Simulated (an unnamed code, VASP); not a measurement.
# Two plane-wave programs on InAs2

```xyz
3
Lattice="0.0000 3.1819 3.1819 3.1819 0.0000 3.1819 3.1819 3.1819 0.0000" Properties=species:S:1:pos:R:3 pbc="T T T"
In    0.0000    0.0000    0.0000
As    1.5910    1.5910    1.5910
As    4.7729    4.7729    4.7729
```

Alike in both runs: task single point; functional PBE; k mesh 6 × 6 × 6; occupations gaussian, width 0.1 eV; no spin polarisation.

|  | VASP | unnamed code |
| --- | --- | --- |
| version | VASP 6.6.1 | unnamed code |
| potentials or method | VASP PAW PBE potentials, release 64 (In_d, As) | scalar-relativistic, plane waves, PAW |
| plane-wave cutoff (eV) | 520 | 420 |
| valence electrons in the cell | 23 | 43 |

```tsv
	VASP	unnamed code	unnamed code less VASP
gap on the k mesh at the Fermi level (eV)	none	none	-
pressure (GPa)	13.0	12.8	-0.13
```

A gap of «none» marks a metal or a gap that the smearing closes. VASP's potentials hold 23 valence electrons a cell and the unnamed code's 43, so a difference there can come from the potentials and not from the codes.

Cost of the runs:

- unnamed code: 3.1 s of wall time on 1 thread of an Intel Xeon Platinum 8259CL (Skylake/Cascade Lake), started by `dft run input.yaml --threads 1 --pin off --max-ram 2560MiB --backend cpu --events-out ev --progress --plain --runs-dir out`.

Each run was timed once on a host shared with other jobs, which can slow it. A run may also have computed things that aren't shown. The unnamed code was a development build.
